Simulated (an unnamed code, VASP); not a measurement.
In: VASP beside the unnamed code

```
In
1.0
     3.33548    0.00000    0.00000
    -1.66774    2.88861    0.00000
     0.00000    0.00000    5.50914
In
2
Direct
  0.66667 0.33333 0.75000
  0.33333 0.66667 0.25000
```

Alike in both runs: task single point; functional HSE06; k mesh 4 × 4 × 2; occupations fermi-dirac, width 0.05 eV; non-collinear spin, spin-orbit coupling.

```csv
,VASP,unnamed code
version,VASP 6.6.1,unnamed code
potentials or method,"VASP PAW PBE potentials, release 64 (In_d)",unnamed-code PAW
plane-wave cutoff (eV),520,420
valence electrons in the cell,26,26
```

VASP gave:

| Property | Result |
| --- | --- |
| pressure (GPa) | 2.0 |
| traceless stress, the component that is largest in VASP (GPa) | -0.50 |
| net moment per atom (μB) | 0.24 |

Which values does the unnamed code return?

Pressure (GPa): 1.6; traceless stress, the component that is largest in VASP (GPa): -2.35; net moment per atom (μB): 0.00.

The net moments are unlike, so the other rows may belong to different states.

The k mesh is coarse, so the values compare programs but aren't converged.

Run times:

|  | VASP | unnamed code |
| --- | --- | --- |
| wall time | not given | 66 s |
| run on | 1 core | 2 threads |
| processor | Intel Xeon Platinum 8259CL (Skylake/Cascade Lake) | AMD EPYC 7R13 (Zen 3) |
| GPUs | none | 1 NVIDIA H100 GPU |
| launch command | `mpirun -np 1 vasp_ncl > vasp.out` | not recorded |

Each run was timed once on a host shared with other jobs, which can slow it. A run may also have computed things that aren't shown. The unnamed code was a development build. These times show the scale of the cost.
